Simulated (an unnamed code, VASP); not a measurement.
**B3P2: VASP beside the unnamed code**

```
B P
1.0
     4.52932    0.16116   -0.45678
     0.87815    4.98929   -0.35575
     0.28990    1.06943    2.83155
B P
3 2
Direct
  0.81912 0.82252 0.30400
  0.98288 0.71805 0.85069
  0.64642 0.16249 0.12781
  0.24194 0.34438 0.03253
  0.96079 0.14239 0.63302
```

Alike in both runs: functional PBE; k mesh 4 × 4 × 6; occupations gaussian, width 0.1 eV; no spin polarisation.

The unnamed code relaxed the structure, and its values are those at the end. VASP's run is a single point on that final structure, the one shown.

```csv
,VASP,unnamed code
version,VASP 6.6.1,unnamed code
potentials or method,"VASP PAW PBE potentials, release 64 (B, P)","scalar-relativistic, plane waves, PAW"
plane-wave cutoff (eV),520,420
valence electrons in the cell,19,19
```

VASP gave:

```
gap on the k mesh at the Fermi level (eV) : none
pressure (GPa)                            : -0.2
rms of the force components (eV/Å)        : 0.010
```

**Question.** Which values does the unnamed code return?

**Answer.** gap on the k mesh at the Fermi level (eV): none; pressure (GPa): 0.0; rms of the force components (eV/Å): 0.004.

A gap of «none» marks a metal or a gap that the smearing closes.

The k mesh is coarse, so the values compare programs but aren't converged.

Run times:

|  | VASP | unnamed code |
| --- | --- | --- |
| wall time | not given | 163 s |
| run on | 1 core | 1 thread |
| processor | Intel Xeon 8259CL | Arm Neoverse V1 |
| launch command | `mpirun -np 1 vasp_std > vasp.out` | `dft run input.yaml --threads 1 --pin off --max-ram 2560MiB --backend cpu --events-out ev --progress --plain --runs-dir out` |

Each time is that of a single run on a host shared with other jobs, which can slow it. The unnamed code's time covers its whole relaxation, of 24 steps. The unnamed code was a development build.
